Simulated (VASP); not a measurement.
# SnO (P4/nmm) in VASP: notebook, part 2 of 2

VASP 6.6.1. The steps go on from the part before.

## 3. Single point, PBE0

POSCAR reads:

```
SnO
1.0
    3.7926486997      0.0000000000      0.0000000000
    0.0000000000      3.7926486997      0.0000000000
    0.0000000000      0.0000000000      4.7582138802
Sn O
2 2
Direct
    0.5000000000      0.0000000000      0.2410340763
    0.0000000000      0.5000000000      0.7589659237
    0.0000000000      0.0000000000      0.0000000000
    0.5000000000      0.5000000000      0.0000000000
```

INCAR.step1 reads:

```
SYSTEM = SnO
PREC = Accurate
ENCUT = 520
EDIFF = 1E-5
ISMEAR = 0
SIGMA = 0.01
LREAL = .False.
LASPH = .True.
NELM = 80
ALGO = Normal
ISIF = 2
LWAVE = .True.
GGA = PE
NBANDS = 28
KPAR = 4
```

INCAR.step2 reads:

```
SYSTEM = SnO
PREC = Accurate
ENCUT = 520
EDIFF = 1E-6
ISMEAR = 0
SIGMA = 0.01
LREAL = .False.
LASPH = .True.
NELM = 80
ALGO = Normal
ISIF = 2
LWAVE = .False.
LCHARG = .True.
GGA = PE
LHFCALC = .True.
AEXX = 0.25
PRECFOCK = Normal
LVHAR = .True.
ISTART = 1
NBANDS = 28
KPAR = 4
```

KPOINTS reads:

```
Automatic mesh
0
Gamma
  4 4 4
  0 0 0
```

Potentials or basis: VASP PAW PBE potentials, release 64 (Sn_d, O).

Run with:

```bash
$ cat potpaw_PBE.64/Sn_d/POTCAR potpaw_PBE.64/O/POTCAR > POTCAR
$ cp INCAR.step1 INCAR
$ mpirun -np 4 vasp_std > vasp.out
$ cp INCAR.step2 INCAR
$ mpirun -np 4 vasp_std > vasp.out
```

OUTCAR:

```text
SYSTEM = SnO
   PREC = Accurate
   ENCUT = 520
   EDIFF = 1E-6
   ISMEAR = 0
   LREAL = .False.
   LASPH = .True.
   NELM = 80
   ISIF = 2
   GGA = PE
   LHFCALC = .True.
   AEXX = 0.25
   PRECFOCK = Normal
   ISTART = 1

 ion  position               nearest neighbor table
   1  0.500  0.000  0.241-   3 2.22   4 2.22   4 2.22   3 2.22   2 3.53   2 3.53   2 3.53   2 3.53
                             2 3.64   2 3.64   2 3.64   2 3.64
   2  0.000  0.500  0.759-   3 2.22   4 2.22   3 2.22   4 2.22   1 3.53   1 3.53   1 3.53   1 3.53
                             1 3.64   1 3.64   1 3.64   1 3.64
   3  0.000  0.000  0.000-   1 2.22   2 2.22   2 2.22   1 2.22
   4  0.500  0.500  0.000-   1 2.22   2 2.22   1 2.22   2 2.22

  LATTYP: Found a simple tetragonal cell.
 ALAT       =     3.7926486997
 C/A-ratio  =     1.2545886152

  Lattice vectors:

 A1 = (   3.7926486997,   0.0000000000,   0.0000000000)
 A2 = (   0.0000000000,   3.7926486997,   0.0000000000)
 A3 = (   0.0000000000,   0.0000000000,   4.7582138802)

Analysis of symmetry for initial positions (statically):
=====================================================================
 Subroutine PRICEL returns:
 Original cell was already a primitive cell.

 Routine SETGRP: Setting up the symmetry group for a
 simple tetragonal supercell.

 Subroutine GETGRP returns: Found 16 space group operations
 (whereof  8 operations were pure point group operations)
 out of a pool of 16 trial point group operations.

The static configuration has the point symmetry D_2d.
 The point group associated with its full space group is D_4h.

Analysis of symmetry for dynamics (positions and initial velocities):
=====================================================================
 Subroutine PRICEL returns:
 Original cell was already a primitive cell.

 Routine SETGRP: Setting up the symmetry group for a
 simple tetragonal supercell.

[... 127 lines left out ...]
   GGA     = PE    functional components
   LHFCALC =     T    Hartree Fock is set to
   PRECFOCK=normal    Normal, Fast or Accurate (Low or Medium for compatibility)
   ENCUT4O =  -1.0   cutoff for four orbital integrals eV
   NKREDX  =     1    reduce k-point grid by
   NKREDY  =     1    reduce k-point grid by
   NKREDZ  =     1    reduce k-point grid by
   AEXX    =    0.2500 exact exchange contribution
   HFSCREEN=    0.0000 screening length (either q_TF or 0.3 A-1)
   HFSCREENC=   0.0000 screening length for correlation (either q_TF or 0.3 A-1)
   ENCUTFOCK=  -1.0 apply spherical cutoff to Coloumb kernel
   IVDW    =     0    specifies the selected vdW correction
   LEPSILON=     F    determine dielectric tensor
   LRPA    =     F    only Hartree local field effects (RPA)
 non-spin polarized calculation
 Gauss-broadening in eV      SIGMA  =   0.01
  energy-cutoff  :      520.00
  volume of cell :       68.44
 maximum number of plane-waves:      1868
  NGX = 24; NGY = 24; NGZ = 28

 number of electron      39.9999998 magnetization

 Free energy of the ion-electron system (eV)
  ---------------------------------------------------
  ext. energy  EPLUGINS =         0.00000000
  ---------------------------------------------------
  free energy    TOTEN  =       -30.13397206 eV

  energy without entropy =      -30.13397206  energy(sigma->0) =      -30.13397206

 E-fermi :   7.0842     XC(G=0):  -8.1876

 val. band max:        6.9859572804   @ k =   0.0000   0.0000   0.0000
 cond. band min:       7.9082655350   @ k =   0.5000   0.5000   0.0000
 fundamental gap:      0.9223082547
 Fermi energy:         7.0841654771

 k-point     1 :       0.0000    0.0000    0.0000
  band No.  band energies     occupation
      1     -17.5824      2.00000
      2     -17.0391      2.00000
      3     -17.0282      2.00000
      4     -17.0282      2.00000
      5     -16.9696      2.00000
      6     -16.9567      2.00000
[... 547 lines left out ...]
     27      18.9880      0.00000
     28      18.9880      0.00000

------------------------ aborting loop because EDIFF is reached ----------------------------------------

  FORCE on cell =-STRESS in cart. coord.  units (eV):
  Direction    XX          YY          ZZ          XY          YZ          ZX
  --------------------------------------------------------------------------------------
  -------------------------------------------------------------------------------------
  Total        0.4065835      0.4065835      0.5458710      0.0000000      0.0000000      0.0000000
  in kB        9.5176808      9.5176808     12.7782508      0.0000000      0.0000000      0.0000000
  external PRESSURE =      10.6045375 kB  Pullay stress =       0.0000000 kB

 VOLUME and BASIS-vectors are now :
 -----------------------------------------------------------------------------
  energy-cutoff  :      520.00
  volume of cell :       68.44
      direct lattice vectors                 reciprocal lattice vectors
     3.792648700  0.000000000  0.000000000     0.263667974  0.000000000  0.000000000
     0.000000000  3.792648700  0.000000000     0.000000000  0.263667974  0.000000000
     0.000000000  0.000000000  4.758213880     0.000000000  0.000000000  0.210162894

 POSITION                                       TOTAL-FORCE (eV/Angst)
 -----------------------------------------------------------------------------------
      1.89632      0.00000      1.14689        -0.000000     -0.000000     -0.062862
      0.00000      1.89632      3.61132         0.000000     -0.000000      0.062862
      0.00000      0.00000      0.00000        -0.000000      0.000000      0.000000
      1.89632      1.89632      0.00000         0.000000     -0.000000      0.000000
 -----------------------------------------------------------------------------------
    total drift:                               -0.000001      0.000001     -0.000002

  FREE ENERGIE OF THE ION-ELECTRON SYSTEM (eV)
  ---------------------------------------------------
  free  energy   TOTEN  =       -30.1339720606 eV

  energy  without entropy=      -30.1339720606  energy(sigma->0) =      -30.13397206
```

OUTCAR.step1:

```text
SYSTEM = SnO
   PREC = Accurate
   ENCUT = 520
   EDIFF = 1E-5
   ISMEAR = 0
   LREAL = .False.
   LASPH = .True.
   NELM = 80
[... 781 lines left out ...]
      0.00000      1.89632      3.61132        -0.000000      0.000000     -0.667195
      0.00000      0.00000      0.00000         0.000000     -0.000000      0.000000
      1.89632      1.89632      0.00000        -0.000000      0.000000      0.000000
 -----------------------------------------------------------------------------------
    total drift:                                0.000000      0.000000      0.000000

  FREE ENERGIE OF THE ION-ELECTRON SYSTEM (eV)
  ---------------------------------------------------
  free  energy   TOTEN  =       -22.6303039322 eV

  energy  without entropy=      -22.6301276230  energy(sigma->0) =      -22.63021578
```

OSZICAR.step1:

```text
N       E                     dE             d eps       ncg     rms          rms(c)
DAV:   1     0.423387409724E+03    0.42339E+03   -0.20104E+04  1044   0.220E+03
DAV:   2     0.369091533431E+02   -0.38648E+03   -0.37165E+03  1064   0.543E+02
DAV:   3    -0.233859139728E+02   -0.60295E+02   -0.59312E+02  1152   0.181E+02
DAV:   4    -0.262205314354E+02   -0.28346E+01   -0.28188E+01  1156   0.419E+01
DAV:   5    -0.262875444211E+02   -0.67013E-01   -0.67007E-01  1080   0.693E+00    0.117E+01
DAV:   6    -0.226531342172E+02    0.36344E+01   -0.16377E+01  1616   0.444E+01    0.491E+00
DAV:   7    -0.226486911859E+02    0.44430E-02   -0.19605E+00  1188   0.853E+00    0.248E+00
DAV:   8    -0.226377813778E+02    0.10910E-01   -0.28366E-01  1400   0.369E+00    0.826E-01
DAV:   9    -0.226295923403E+02    0.81890E-02   -0.52484E-02  1600   0.244E+00    0.247E-01
DAV:  10    -0.226305049042E+02   -0.91256E-03   -0.80168E-03  1432   0.816E-01    0.146E-01
DAV:  11    -0.226302765840E+02    0.22832E-03   -0.15403E-03  1476   0.374E-01    0.201E-02
DAV:  12    -0.226303057632E+02   -0.29179E-04   -0.26233E-04  1076   0.908E-02    0.246E-02
DAV:  13    -0.226303039322E+02    0.18310E-05   -0.14761E-05   760   0.461E-02
   1 F= -.22630304E+02 E0= -.22630216E+02  d E =-.176309E-03
```

Wall time 19 min (4 MPI ranks of Oxide Virtual Turin-like, shared host); peak memory 0.19 GiB.

What came out:

- Free energy: -30.1340 eV
- Pressure: 1.1 GPa
- Largest force: 0.063 eV/Å
- Band gap on the k mesh: 0.92 eV (least direct gap 3.25 eV)

Forces in eV/Å, atoms in the order of the input:
```
Sn   0.000  0.000 -0.063
Sn   0.000  0.000  0.063
O    0.000  0.000  0.000
O    0.000  0.000  0.000
```

Caveat: the PAW data sets were made with another functional, which shifts forces and pressure a little; spin-orbit coupling is left out, which moves the levels of the heavy elements. A k mesh can miss the band edges.
